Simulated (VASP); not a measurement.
A run of VASP 6.6.1:

Contents of INCAR:

```
SYSTEM = Se
PREC = Accurate
ENCUT = 500
EDIFF = 1E-6
ISMEAR = 0
SIGMA = 0.1
LREAL = .FALSE.
LASPH = .TRUE.
NELM = 120
ALGO = Normal
ISIF = 2
LWAVE = .FALSE.
LCHARG = .FALSE.
GGA = PS
NBANDS = 9
GGA_COMPAT = .FALSE.
```

The input KPOINTS:

```
Automatic mesh
0
G
  20 20 20
  0 0 0
```

POSCAR

```
Se
1.0
   -1.3494658510      1.3494658510      1.3494658510
    1.3494658510     -1.3494658510      1.3494658510
    1.3494658510      1.3494658510     -1.3494658510
Se
1
Direct
    0.0000000000      0.0000000000      0.0000000000
```

Potentials or basis: VASP PAW PBE potentials, release 64 (Se).

The run is started by

```console
$ cat potpaw_PBE.64/Se/POTCAR > POTCAR
$ mpirun -np 1 vasp_std > vasp.out
```

Hardware: 1 thread of Intel Xeon 8259CL (shared host).

How long does it take, and how much memory?

It took 12 s on 1 thread of Intel Xeon 8259CL, on a shared host, peak memory 0.14 GiB. Counts: scf iterations 10, k points 256.
